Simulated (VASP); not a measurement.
# K (P2_1/m) in VASP: notebook

K is run at these levels: PBEsol; tasks: single point.

All numbers are computed with VASP 6.6.1; they aren't measurements. Logs are shortened: lines on timing, memory, paths and dates and some standing lists are left out, and cuts for length are marked.

**1. The cell of the first run**

It takes space group P2_1/m (No. 11, monoclinic). Conventional cell: a = 4.660 Å, b = 7.830 Å, c = 4.764 Å, α = 90.00°, β = 117.84°, γ = 90.00°.

**2. Single point, PBEsol**

INCAR

```
SYSTEM = K
  ALGO = Normal
  EDIFF = 1E-7
  ENCUT = 520
  GGA = PS
  ISIF = 2
  ISMEAR = -1
  LASPH = .True.
  LCHARG = .False.
  LREAL = .False.
  LWAVE = .False.
  NBANDS = 16
  NELM = 100
  PREC = Accurate
  SIGMA = 0.1
```

KPOINTS

```
k-points
0
Gamma
  9 9 5
  0 0 0
```

POSCAR

```
K
1.0
    4.7623960200     -0.1190599005      0.0000000000
   -2.4843069085      4.1838858902      0.0000000000
    0.0000000000      0.0000000000      7.8299713200
K
2
Direct
    0.3333333333      0.6666666667      0.2500000000
    0.6666666667      0.3333333333      0.7500000000
```

Potentials or basis: VASP PAW PBE potentials, release 64 (K_sv).

Command:

```console
$ cat potpaw_PBE.64/K_sv/POTCAR > POTCAR
$ mpirun -np 1 vasp_std > vasp.out
```

OUTCAR:

```text
SYSTEM = K
   EDIFF = 1E-7
   ENCUT = 520
   GGA = PS
   ISIF = 2
   ISMEAR = -1
   LASPH = .True.
   LREAL = .False.
   NELM = 100
   PREC = Accurate

 ion  position               nearest neighbor table
   1  0.333  0.667  0.250-
   2  0.667  0.333  0.750-

  LATTYP: Found a simple monoclinic cell.
 ALAT       =     4.6596674051
 B/A-ratio  =     1.6803712882
 C/A-ratio  =     1.0223656802
 COS(beta)  =    -0.4669407588

  Lattice vectors:

 A1 = (   2.2780891115,   4.0648259897,   0.0000000000)
 A2 = (   0.0000000000,   0.0000000000,  -7.8299713200)
 A3 = (  -4.7623960200,   0.1190599005,   0.0000000000)

Analysis of symmetry for initial positions (statically):
=====================================================================
 Subroutine PRICEL returns:
 Original cell was already a primitive cell.

 Routine SETGRP: Setting up the symmetry group for a
 simple monoclinic supercell.

 Subroutine GETGRP returns: Found  4 space group operations
 (whereof  2 operations were pure point group operations)
 out of a pool of  4 trial point group operations.

The static configuration has the point symmetry S_2 .
 The point group associated with its full space group is C_2h.

Analysis of symmetry for dynamics (positions and initial velocities):
=====================================================================
 Subroutine PRICEL returns:
 Original cell was already a primitive cell.

 Routine SETGRP: Setting up the symmetry group for a
 simple monoclinic supercell.

 Subroutine GETGRP returns: Found  4 space group operations
 (whereof  2 operations were pure point group operations)
 out of a pool of  4 trial point group operations.

The dynamic configuration has the point symmetry S_2 .
 The point group associated with its full space group is C_2h.

 Subroutine INISYM returns: Found  4 space group operations
 (whereof  2 operations are pure point group operations),
 and found     1 'primitive' translations

----------------------------------------------------------------------------------------

                                     Primitive cell

  volume of cell :     153.6987

  direct lattice vectors                    reciprocal lattice vectors
     4.762396020 -0.119059900  0.000000000     0.213142328  0.126559608  0.000000000
    -2.484306908  4.183885890  0.000000000     0.006065343  0.242613733  0.000000000
     0.000000000  0.000000000  7.829971320     0.000000000  0.000000000  0.127714389

  length of vectors
     4.763884036  4.865869086  7.829971320     0.247885026  0.242689538  0.127714389

  position of ions in fractional coordinates (direct lattice)
     0.333333333  0.666666667  0.250000000
     0.666666667  0.333333333  0.750000000

  ion indices of the primitive-cell ions
   primitive index   ion index
                 1           1
                 2           2

----------------------------------------------------------------------------------------

 KPOINTS: k-points

Automatic generation of k-mesh.
 Grid dimensions read from file:
 generate k-points for:    9    9    5

 Generating k-lattice:

  Cartesian coordinates                     Fractional coordinates (reciprocal lattice)
     0.023682481  0.014062179  0.000000000     0.111111111  0.000000000  0.000000000
     0.000673927  0.026957081  0.000000000     0.000000000  0.111111111  0.000000000
     0.000000000  0.000000000  0.025542878     0.000000000  0.000000000  0.200000000

  Length of vectors
     0.027542781  0.026965504  0.025542878

  Shift w.r.t. Gamma in fractional coordinates (k-lattice)
     0.000000000  0.000000000  0.000000000

 Subroutine IBZKPT returns following result:
 ===========================================

 Found    123 irreducible k-points:

 Following reciprocal coordinates:
            Coordinates               Weight
  0.000000  0.000000  0.000000      1.000000
  0.111111  0.000000  0.000000      2.000000
  0.222222 -0.000000  0.000000      2.000000
  0.333333  0.000000  0.000000      2.000000
  0.444444 -0.000000  0.000000      2.000000
 -0.000000  0.111111  0.000000      2.000000
[... 16 lines left out ...]
 -0.111111  0.222222  0.000000      2.000000
 -0.000000  0.333333  0.000000      2.000000
 [... further k-points ...]
   k-points           NKPTS =    123   k-points in BZ     NKDIM =    123   number of bands    NBANDS=     16
   number of dos      NEDOS =    301   number of ions     NIONS =      2
   total plane-waves  NPLWV =  77760
   dimension x,y,z NGX =    36 NGY =   36 NGZ =   60
   dimension x,y,z NGXF=    72 NGYF=   72 NGZF=  120
   ions per type =               2
   NGX,Y,Z   is equivalent  to a cutoff of  12.56, 12.30, 12.74 a.u.
   NGXF,Y,Z  is equivalent  to a cutoff of  25.13, 24.60, 25.48 a.u.
 SYSTEM =  K
   PREC   = accura    normal or accurate (medium, high low for compatibility)
   ISTART =      0    job   : 0-new  1-cont  2-samecut
   ICHARG =      2    charge: 1-file 2-atom 10-const
   ISPIN  =      1    spin polarized calculation?
   LNONCOLLINEAR =      F non collinear calculations
   LSORBIT =      F    spin-orbit coupling
   LASPH  =      T    aspherical Exc in radial PAW
   ENCUT  =  520.0 eV  38.22 Ry    6.18 a.u.   8.86  9.05 14.56*2*pi/ulx,y,z
   NELM   =    100;   NELMIN=  2; NELMDL= -5     # of ELM steps
   EDIFF  = 0.1E-06   stopping-criterion for ELM
   LREAL  =      F    real-space projection
   EDIFFG = 0.1E-05   stopping-criterion for IOM
   NSW    =      0    number of steps for IOM
   IBRION =     -1    ionic relax: 0-MD 1-quasi-New 2-CG
   NFREE  =      0    steps in history (QN), initial steepest desc. (CG)
   ISIF   =      2    stress and relaxation
   ISYM   =      2    0-nonsym 1-usesym 2-fastsym
   POTIM  = 0.5000    time-step for ionic-motion
   TEBEG  =    0.0;   TEEND  =   0.0 temperature during run
   PSTRESS=    0.0 pullay stress
   NELECT =      18.0000    total number of electrons
   NUPDOWN=      -1.0000    fix difference up-down
   EMIN   =  10.00;   EMAX   =-10.00  energy-range for DOS
   EFERMI =   0.00;   METHOD = LEGACY
   ISMEAR =    -1;   SIGMA  =   0.10  broadening in eV -4-tet -1-fermi 0-gaus
   EFERMI_NEDOS =   21; number of points for ismear=-14 and -15
   IALGO  =     38    algorithm
   IMIX   =      4    mixing-type and parameters
     AMIX     =   0.40;   BMIX     =  1.00
     AMIX_MAG =   1.60;   BMIX_MAG =  1.00
  volume/ion in A,a.u.               =      76.85       518.61
  Fermi-wavevector in a.u.,A,eV,Ry     =   0.800956  1.513588  8.728562  0.641531
  Thomas-Fermi vector in A             =   1.908351
   LORBIT       =      0    0 simple, 1 ext, 2 COOP (PROOUT), +10 PAW based schemes
   GGA     = PS    functional components
   LHFCALC =     F    Hartree Fock is set to
   AEXX    =    0.0000 exact exchange contribution
   IVDW    =     0    specifies the selected vdW correction
   LEPSILON=     F    determine dielectric tensor
   LRPA    =     F    only Hartree local field effects (RPA)
 non-spin polarized calculation
  energy-cutoff  :      520.00
  volume of cell :      153.70
 maximum number of plane-waves:      4167
   NGX = 17   NGY = 19   NGZ = 29

 number of electron      17.9999999 magnetization

 Free energy of the ion-electron system (eV)
  ---------------------------------------------------
  ext. energy  EPLUGINS =         0.00000000
  ---------------------------------------------------
  free energy    TOTEN  =        -2.28366843 eV

  energy without entropy =       -2.23423564  energy(sigma->0) =       -2.25895203

 E-fermi :  -0.2525     XC(G=0):  -5.5877

 val. band max:       -0.2547350589   @ k =  -0.0000   0.2222   0.2000
 cond. band min:      -0.2364626169   @ k =   0.2222  -0.0000   0.2000
 fundamental gap:      0.0182724420
 Fermi energy:        -0.2524877251

 k-point     1 :       0.0000    0.0000    0.0000
  band No.  band energies     occupation
      1     -32.2762      2.00000
      2     -32.2733      2.00000
      3     -15.8456      2.00000
      4     -15.7976      2.00000
      5     -15.7971      2.00000
      6     -15.7899      2.00000
[... 8 lines left out ...]
     15       4.0110      0.00000
     16       4.3537      0.00000

 k-point     2 :       0.1111    0.0000    0.0000
  band No.  band energies     occupation
      1     -32.2758      2.00000
      2     -32.2730      2.00000
      3     -15.8432      2.00000
      4     -15.8029      2.00000
      5     -15.7994      2.00000
      6     -15.7953      2.00000
[... 8 lines left out ...]
     15       4.1275      0.00000
     16       4.1840      0.00000

 k-point     3 :       0.2222   -0.0000    0.0000
  band No.  band energies     occupation
      1     -32.2749      2.00000
      2     -32.2725      2.00000
      3     -15.8367      2.00000
      4     -15.8176      2.00000
      5     -15.8101      2.00000
      6     -15.8040      2.00000
[... 8 lines left out ...]
     15       3.8367      0.00000
     16       4.0313      0.00000

 k-point     4 :       0.3333    0.0000    0.0000
  band No.  band energies     occupation
      1     -32.2737      2.00000
      2     -32.2721      2.00000
      3     -15.8344      2.00000
      4     -15.8277      2.00000
      5     -15.8264      2.00000
      6     -15.8092      2.00000
[... 8 lines left out ...]
     15       3.7406      0.00000
     16       4.0477      0.00000

 k-point     5 :       0.4444   -0.0000    0.0000
  band No.  band energies     occupation
      1     -32.2728      2.00000
      2     -32.2719      2.00000
      3     -15.8455      2.00000
      4     -15.8368      2.00000
      5     -15.8196      2.00000
      6     -15.8125      2.00000
[... 8 lines left out ...]
     15       3.5842      0.00000
     16       4.2223      0.00000

 k-point     6 :      -0.0000    0.1111    0.0000
  band No.  band energies     occupation
      1     -32.2759      2.00000
      2     -32.2731      2.00000
      3     -15.8434      2.00000
      4     -15.8026      2.00000
      5     -15.7991      2.00000
      6     -15.7950      2.00000
[... 8 lines left out ...]
     15       4.1119      0.00000
     16       4.3070      0.00000

 k-point     7 :       0.1111    0.1111    0.0000
  band No.  band energies     occupation
      1     -32.2752      2.00000
      2     -32.2727      2.00000
      3     -15.8388      2.00000
      4     -15.8132      2.00000
      5     -15.8088      2.00000
      6     -15.7997      2.00000
[... 8 lines left out ...]
     15       3.9813      0.00000
     16       4.1326      0.00000

 k-point     8 :       0.2222    0.1111    0.0000
  band No.  band energies     occupation
      1     -32.2741      2.00000
      2     -32.2722      2.00000
      3     -15.8309      2.00000
      4     -15.8280      2.00000
      5     -15.8237      2.00000
      6     -15.8054      2.00000
[... 8 lines left out ...]
     15       3.6429      0.00000
     16       4.0518      0.00000

 k-point     9 :       0.3333    0.1111    0.0000
  band No.  band energies     occupation
      1     -32.2730      2.00000
      2     -32.2719      2.00000
      3     -15.8410      2.00000
      4     -15.8342      2.00000
      5     -15.8220      2.00000
      6     -15.8117      2.00000
[... 8 lines left out ...]
     15       3.3786      0.00000
     16       3.8747      0.00000
[... 172 lines left out ...]
 k-point    19 :       0.4444    0.2222    0.0000
  band No.  band energies     occupation
      1     -32.2726      2.00000
      2     -32.2720      2.00000
      3     -15.8385      2.00000
      4     -15.8301      2.00000
      5     -15.8200      2.00000
      6     -15.8163      2.00000
[... 8 lines left out ...]
     15       2.7261      0.00000
     16       3.5456      0.00000

 k-point    20 :      -0.4444    0.2222    0.0000
  band No.  band energies     occupation
      1     -32.2735      2.00000
      2     -32.2721      2.00000
      3     -15.8302      2.00000
      4     -15.8277      2.00000
      5     -15.8246      2.00000
      6     -15.8122      2.00000
[... 8 lines left out ...]
     15       3.1172      0.00000
     16       3.9444      0.00000

 k-point    21 :      -0.3333    0.2222    0.0000
  band No.  band energies     occupation
      1     -32.2744      2.00000
      2     -32.2725      2.00000
      3     -15.8325      2.00000
      4     -15.8225      2.00000
      5     -15.8187      2.00000
      6     -15.8045      2.00000
[... 8 lines left out ...]
     15       3.8596      0.00000
     16       4.2616      0.00000

 k-point    22 :      -0.2222    0.2222    0.0000
  band No.  band energies     occupation
      1     -32.2752      2.00000
      2     -32.2728      2.00000
      3     -15.8379      2.00000
      4     -15.8145      2.00000
      5     -15.8073      2.00000
      6     -15.8016      2.00000
[... 8 lines left out ...]
     15       4.2204      0.00000
     16       4.2848      0.00000

 k-point    23 :      -0.1111    0.2222    0.0000
  band No.  band energies     occupation
      1     -32.2754      2.00000
      2     -32.2729      2.00000
      3     -15.8396      2.00000
      4     -15.8083      2.00000
      5     -15.8052      2.00000
      6     -15.7998      2.00000
[... 8 lines left out ...]
     15       4.0972      0.00000
     16       4.2062      0.00000

 k-point    24 :      -0.0000    0.3333    0.0000
  band No.  band energies     occupation
      1     -32.2739      2.00000
      2     -32.2722      2.00000
      3     -15.8323      2.00000
      4     -15.8290      2.00000
      5     -15.8251      2.00000
      6     -15.8064      2.00000
[... 8 lines left out ...]
     15       3.8867      0.00000
     16       4.2850      0.00000

 [... further k-points ...]

------------------------ aborting loop because EDIFF is reached ----------------------------------------

  FORCE on cell =-STRESS in cart. coord.  units (eV):
  Direction    XX          YY          ZZ          XY          YZ          ZX
  --------------------------------------------------------------------------------------
  -------------------------------------------------------------------------------------
  Total       -0.2464314     -0.2261694     -0.2337499      0.0841356      0.0000000      0.0000000
  in kB       -2.5688353     -2.3576220     -2.4366423      0.8770416      0.0000000      0.0000000
  external PRESSURE =      -2.4543665 kB  Pullay stress =       0.0000000 kB

 VOLUME and BASIS-vectors are now :
 -----------------------------------------------------------------------------
  energy-cutoff  :      520.00
  volume of cell :      153.70
      direct lattice vectors                 reciprocal lattice vectors
     4.762396020 -0.119059900  0.000000000     0.213142328  0.126559608  0.000000000
    -2.484306908  4.183885890  0.000000000     0.006065343  0.242613733  0.000000000
     0.000000000  0.000000000  7.829971320     0.000000000  0.000000000  0.127714389

 POSITION                                       TOTAL-FORCE (eV/Angst)
 -----------------------------------------------------------------------------------
     -0.06874      2.74957      1.95749         0.011039     -0.000036     -0.000000
      2.34683      1.31526      5.87248        -0.011039      0.000036      0.000000
 -----------------------------------------------------------------------------------
    total drift:                                0.000000      0.000000     -0.000000

  FREE ENERGIE OF THE ION-ELECTRON SYSTEM (eV)
  ---------------------------------------------------
  free  energy   TOTEN  =        -2.2836684279 eV

  energy  without entropy=       -2.2342356374  energy(sigma->0) =       -2.25895203
```

Run time: 4.1 min. Hardware: 1 thread of Intel Xeon 8259CL, shared host; peak memory 0.41 GiB.

What came out:

```yaml
Free_energy: -2.2837 eV
Pressure: -0.2 GPa
Largest_force: 0.011 eV/Å
Band_gap_on_the_k_mesh: zero (bands 9 and 10 overlap by 2.14 eV)
```

Forces on the atoms (eV/Å):
```
K    0.011  0.000  0.000
K   -0.011  0.000  0.000
```

Stress tensor (GPa, compression positive):
```
-0.26  0.09  0.00
 0.09 -0.24  0.00
 0.00  0.00 -0.24
```

Levels at points of the mesh, in eV from the Fermi level:
```tsv
k point	band 7	band 8	band 9	band 10	band 11	band 12
(0.00, 0.00, 0.00)	-15.54	-15.54	-2.10	0.29	0.51	3.87
```

Caveat: the PAW data sets were made with another functional, which shifts forces and pressure a little.

**3. Single point, PBEsol**

INCAR

```
SYSTEM = K
PREC = Accurate
ENCUT = 520
EDIFF = 1E-6
ISMEAR = -1
SIGMA = 0.1
LREAL = .FALSE.
LASPH = .TRUE.
NELM = 100
ALGO = Normal
ISIF = 2
LWAVE = .FALSE.
LCHARG = .TRUE.
GGA = PS
LELF = .TRUE.
LVHAR = .TRUE.
NBANDS = 16
```

KPOINTS

```
Automatic mesh
0
G
  9 9 5
  0 0 0
```

POSCAR

```
K
1.0
    4.7623960200      0.1190599005      0.0000000000
   -2.2780891115      4.0648259898      0.0000000000
    0.0000000000      0.0000000000      7.8299713200
K
2
Direct
    0.3333333333      0.6666666667      0.2500000000
    0.6666666667      0.3333333333      0.7500000000
```

Potentials or basis: VASP PAW PBE potentials, release 64 (K_sv).

Command:

```console
$ cat potpaw_PBE.64/K_sv/POTCAR > POTCAR
$ mpirun -np 1 vasp_std > vasp.out
```

Wall time 3.5 min (1 thread of Intel Xeon 8259CL, shared host); peak memory 0.42 GiB.

The run converged. Its results:

* Free energy: -2.2837 eV
* Pressure: -0.2 GPa
* Largest force: 0.011 eV/Å
* Band gap on the k mesh: zero (bands 9 and 10 overlap by 2.14 eV)

Forces on the atoms (eV/Å):
```
K   -0.011  0.000  0.000
K    0.011  0.000  0.000
```

Stress tensor (GPa, compression positive):
```
-0.26 -0.09  0.00
-0.09 -0.24  0.00
 0.00  0.00 -0.25
```

Levels at points of the mesh, in eV from the Fermi level:
| k point | band 7 | band 8 | band 9 | band 10 | band 11 | band 12 |
| --- | --- | --- | --- | --- | --- | --- |
| (0.00, 0.00, 0.00) | -15.54 | -15.54 | -2.10 | 0.29 | 0.51 | 3.87 |

Caveat: the PAW data sets were made with another functional, which shifts forces and pressure a little.
